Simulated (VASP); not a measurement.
# TiAl3 (Pm-3m) in VASP: relaxation of cell and atoms with PBEsol

Aim: the relaxation of cell and atoms of TiAl3 with PBEsol.

Everything below comes from runs of VASP 6.6.1. Logs are shortened: lines on timing, memory, paths and dates and some standing lists are left out, and cuts for length are marked.

**1. The cell of the first run**

The structure is cubic, space group Pm-3m (No. 221). The conventional cell has a = 3.956 Å, b = 3.956 Å, c = 3.956 Å, α = 90.00°, β = 90.00°, γ = 90.00°. Within 3.7 Å of Ti (site symmetry m-3m) lie 12 Al at 2.80 Å. Al (site symmetry 4/mmm) has 4 Ti at 2.80 Å and 8 Al at 2.80 Å within 3.7 Å.

**2. Relaxation of cell and atoms, PBEsol**

INCAR

```
SYSTEM = TiAl3
PREC     = Accurate       ! precision mode
ENCUT    = 600            ! plane-wave cutoff, eV
EDIFF    = 1E-7           ! SCF threshold, eV
ISMEAR   = 0              ! smearing method
SIGMA    = 0.1            ! smearing width, eV
LREAL    = .False.        ! projectors in reciprocal space
LASPH    = .True.         ! aspherical terms in the spheres
NELM     = 80             ! most SCF steps
ALGO     = Normal         ! electronic algorithm
ISIF     = 3              ! what is computed and relaxed
LWAVE    = .False.        ! write WAVECAR
LCHARG   = .False.        ! write CHGCAR
GGA      = PS             ! functional
IBRION   = 2              ! ionic algorithm
NSW      = 100            ! ionic steps
EDIFFG   = -0.002         ! ionic threshold
```

KPOINTS

```
regular mesh
0
Gamma
  10 10 10
  0 0 0
```

POSCAR

```
TiAl3
1.0
    3.9556712500      0.0000000000      0.0000000000
    0.0000000000      3.9556712500      0.0000000000
    0.0000000000      0.0000000000      3.9556712500
Ti Al
1 3
Direct
    0.0000000000      0.0000000000      0.0000000000
    0.5000000000      0.5000000000      0.0000000000
    0.5000000000      0.0000000000      0.5000000000
    0.0000000000      0.5000000000      0.5000000000
```

Potentials or basis: VASP PAW PBE potentials, release 64 (Ti_sv, Al).

On the command line:

```bash
$ cat potpaw_PBE.64/Ti_sv/POTCAR potpaw_PBE.64/Al/POTCAR > POTCAR
$ mpirun -np 1 vasp_std > vasp.out
```

OUTCAR:

```text
SYSTEM = TiAl3
   PREC = Accurate
   ENCUT = 600
   EDIFF = 1E-7
   ISMEAR = 0
   LREAL = .False.
   LASPH = .True.
   NELM = 80
   ISIF = 3
   GGA = PS
   IBRION = 2
   NSW = 100
   EDIFFG = -0.002

 ion  position               nearest neighbor table
   1  0.000  0.000  0.000-   2 2.80   3 2.80   4 2.80   3 2.80   4 2.80   2 2.80   4 2.80   4 2.80
                             2 2.80   3 2.80   3 2.80   2 2.80
   2  0.500  0.500  0.000-   1 2.80   3 2.80   4 2.80   3 2.80   4 2.80   1 2.80   3 2.80   3 2.80
                             1 2.80   4 2.80   4 2.80   1 2.80
   3  0.500  0.000  0.500-   1 2.80   2 2.80   4 2.80   1 2.80   2 2.80   2 2.80   4 2.80   2 2.80
                             1 2.80   4 2.80   1 2.80   4 2.80
   4  0.000  0.500  0.500-   1 2.80   2 2.80   3 2.80   1 2.80   2 2.80   1 2.80   3 2.80   1 2.80
                             2 2.80   3 2.80   2 2.80   3 2.80

  LATTYP: Found a simple cubic cell.
 ALAT       =     3.9556712500

  Lattice vectors:

 A1 = (   3.9556712500,   0.0000000000,   0.0000000000)
 A2 = (   0.0000000000,   3.9556712500,   0.0000000000)
 A3 = (   0.0000000000,   0.0000000000,   3.9556712500)

Analysis of symmetry for initial positions (statically):
=====================================================================
 Subroutine PRICEL returns:
 Original cell was already a primitive cell.

 Routine SETGRP: Setting up the symmetry group for a
 simple cubic supercell.

 Subroutine GETGRP returns: Found 48 space group operations
 (whereof 48 operations were pure point group operations)
 out of a pool of 48 trial point group operations.

The static configuration has the point symmetry O_h .

Analysis of symmetry for dynamics (positions and initial velocities):
=====================================================================
 Subroutine PRICEL returns:
 Original cell was already a primitive cell.

 Routine SETGRP: Setting up the symmetry group for a
 simple cubic supercell.

 Subroutine GETGRP returns: Found 48 space group operations
 (whereof 48 operations were pure point group operations)
 out of a pool of 48 trial point group operations.

The dynamic configuration has the point symmetry O_h .

 Subroutine INISYM returns: Found 48 space group operations
 (whereof 48 operations are pure point group operations),
 and found     1 'primitive' translations

----------------------------------------------------------------------------------------

[... 118 lines left out ...]
  Fermi-wavevector in a.u.,A,eV,Ry     =   1.141811  2.157711 17.738371  1.303733
  Thomas-Fermi vector in A             =   2.278511
   LORBIT       =      0    0 simple, 1 ext, 2 COOP (PROOUT), +10 PAW based schemes
   GGA     = PS    functional components
   LHFCALC =     F    Hartree Fock is set to
   AEXX    =    0.0000 exact exchange contribution
   IVDW    =     0    specifies the selected vdW correction
   LEPSILON=     F    determine dielectric tensor
   LRPA    =     F    only Hartree local field effects (RPA)
 conjugate gradient relaxation of ions
 non-spin polarized calculation
 Gauss-broadening in eV      SIGMA  =   0.10
  energy-cutoff  :      600.00
  volume of cell :       61.90
 maximum number of plane-waves:      2103
 NGX is ok and might be reduce to    32

--------------------------------------- Ionic step        1  -------------------------------------------

 number of electron      20.9999993 magnetization

 Free energy of the ion-electron system (eV)
  ---------------------------------------------------
  ext. energy  EPLUGINS =         0.00000000
  ---------------------------------------------------
  free energy    TOTEN  =       -22.12701096 eV

  energy without entropy =      -22.11609250  energy(sigma->0) =      -22.12155173

------------------------ aborting loop because EDIFF is reached ----------------------------------------

  FORCE on cell =-STRESS in cart. coord.  units (eV):
  Direction    XX          YY          ZZ          XY          YZ          ZX
  --------------------------------------------------------------------------------------
  -------------------------------------------------------------------------------------
  Total       -0.1982678     -0.1982678     -0.1982678      0.0000000     -0.0000000      0.0000000
  in kB       -5.1321836     -5.1321836     -5.1321836      0.0000000     -0.0000000      0.0000000
  external PRESSURE =      -5.1321836 kB  Pullay stress =       0.0000000 kB
[... 63 lines left out ...]
--------------------------------------- Ionic step        3  -------------------------------------------

 number of electron      20.9999994 magnetization

 Free energy of the ion-electron system (eV)
  ---------------------------------------------------
  ext. energy  EPLUGINS =         0.00000000
  ---------------------------------------------------
  free energy    TOTEN  =       -22.12747887 eV

  energy without entropy =      -22.11661900  energy(sigma->0) =      -22.12204894

 E-fermi :   9.1224     XC(G=0): -10.9336

 val. band max:        9.1072929875   @ k =   0.4000   0.4000   0.1000
 cond. band min:       9.1508754209   @ k =   0.1000   0.1000   0.1000
 fundamental gap:      0.0435824334
 Fermi energy:         9.1224407914

 k-point     1 :       0.0000    0.0000    0.0000
  band No.  band energies     occupation
      1     -47.6076      2.00000
      2     -24.0166      2.00000
      3     -24.0166      2.00000
      4     -24.0166      2.00000
      5      -1.7527      2.00000
      6       5.9783      2.00000
      7       5.9783      2.00000
      8       6.9279      2.00000
      9       6.9279      2.00000
     10       6.9279      2.00000
     11       9.2490      0.07349
     12       9.2490      0.07349
     13       9.2490      0.07349
     14       9.7843      0.00000
[... 377 lines left out ...]
      1     -47.6069      2.00000
      2     -24.0300      2.00000
      3     -24.0175      2.00000
      4     -24.0173      2.00000
      5      -0.7055      2.00000
      6       3.0044      2.00000
      7       5.6990      2.00000
      8       6.2564      2.00000
      9       7.2517      2.00000
     10       8.5743      2.00000
     11       8.9802      1.95579
     12       9.6449      0.00000
     13       9.9704      0.00000
     14      11.4669      0.00000

 [... further k-points ...]

------------------------ aborting loop because EDIFF is reached ----------------------------------------

  FORCE on cell =-STRESS in cart. coord.  units (eV):
  Direction    XX          YY          ZZ          XY          YZ          ZX
  --------------------------------------------------------------------------------------
  -------------------------------------------------------------------------------------
  Total        0.0032190      0.0032190      0.0032190      0.0000000     -0.0000000     -0.0000000
  in kB        0.0837141      0.0837141      0.0837141      0.0000000     -0.0000000     -0.0000000
  external PRESSURE =       0.0837141 kB  Pullay stress =       0.0000000 kB
[... 19 lines left out ...]
  FREE ENERGIE OF THE ION-ELECTRON SYSTEM (eV)
  ---------------------------------------------------
  free  energy   TOTEN  =       -22.1274788694 eV

  energy  without entropy=      -22.1166190047  energy(sigma->0) =      -22.12204894

 reached required accuracy - stopping structural energy minimisation
```

It took 78 s on 1 thread of Intel Xeon Platinum 8259CL at 2.50GHz (Skylake/Cascade Lake), shared host; peak memory 0.22 GiB.

Results:

| Property | Result |
| --- | --- |
| Free energy | -22.1275 eV |
| Relaxed volume | 15.40 Å³/atom |
| Relaxed cell | a = 3.950 Å, b = 3.950 Å, c = 3.950 Å, α = 90.00°, β = 90.00°, γ = 90.00° |
| Space group after relaxing (to 0.1 Å) | Pm-3m (No. 221) |
| Energy gained by relaxing | 0.1 meV/atom |
| Ionic steps | 3 |
| Pressure after relaxing | 0.0 GPa |
| Band gap on the k mesh | zero (an odd number of electrons rules out a gap without spin polarisation) |

Step by step:
```tsv
step	energy change (eV)	largest force (eV/Å)	pressure (GPa)	volume (Å³)
1	0.0000	0.0000	-0.51	61.90
2	-0.0003	0.0000	0.28	61.45
3	-0.0005	0.0000	0.01	61.61
```

Final structure:
```cif
data_structure
_symmetry_space_group_name_H-M 'P 1'
_symmetry_Int_Tables_number 1
_cell_length_a 3.9495
_cell_length_b 3.9495
_cell_length_c 3.9495
_cell_angle_alpha 90.000
_cell_angle_beta 90.000
_cell_angle_gamma 90.000
_cell_volume 61.61
loop_
_atom_site_label
_atom_site_type_symbol
_atom_site_fract_x
_atom_site_fract_y
_atom_site_fract_z
_atom_site_occupancy
Ti1 Ti 0.00000 0.00000 0.00000 1
Al1 Al 0.50000 0.50000 0.00000 1
Al2 Al 0.50000 0.00000 0.50000 1
Al3 Al 0.00000 0.50000 0.50000 1
```

Caveat: the PAW data sets were made with another functional, which shifts forces and pressure a little.

The gap in the log of VASP goes by the Fermi energy; the results here count the filled bands.